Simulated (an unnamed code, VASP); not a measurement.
## Cs: VASP beside the unnamed code

```
CELL_PARAMETERS angstrom
5.59862 0.00000 0.00000
-2.79931 4.84855 0.00000
0.00000 0.00000 9.13893
ATOMIC_POSITIONS crystal
Cs 0.33333 0.66667 0.25000
Cs 0.66667 0.33333 0.75000
```

Alike in both runs: functional r2SCAN; k mesh 12 × 12 × 6; occupations gaussian, width 0.1 eV; no spin polarisation.

The unnamed code relaxed the structure, and its values are those at the end. VASP's run is a single point on that final structure, the one shown.

|  | VASP | unnamed code |
| --- | --- | --- |
| version | VASP 6.6.1 | unnamed code |
| potentials or method | VASP PAW PBE potentials, release 64 (Cs_sv) | scalar-relativistic, plane waves, PAW |
| plane-wave cutoff (eV) | 520 | 500 |
| valence electrons in the cell | 18 | 18 |

|  | VASP | unnamed code | unnamed code less VASP |
| --- | --- | --- | --- |
| gap on the k mesh at the Fermi level (eV) | none | none | - |
| pressure (GPa) | 0.0 | 0.0 | 0.00 |

VASP's potentials were made for PBE, not for r2SCAN. A gap of «none» marks a metal or a gap that the smearing closes.

Spin-orbit coupling is off throughout.

Time and hardware:

|  | VASP | unnamed code |
| --- | --- | --- |
| wall time | not given | 85 s |
| run on | 1 core | 1 thread |
| processor | Intel Xeon 6975P-C (Granite Rapids) | Intel Xeon 6975P-C (Granite Rapids) |
| launch command | `mpirun -np 1 vasp_std > vasp.out` | `dft run input.yaml --threads 1 --pin off --max-ram 2560MiB --backend cpu --events-out ev --progress --plain --runs-dir out` |

Each time is that of a single run on a shared host, so it is rough. The unnamed code's time covers its whole relaxation, of 7 steps. The unnamed code was a development build. These times show the scale of the cost.
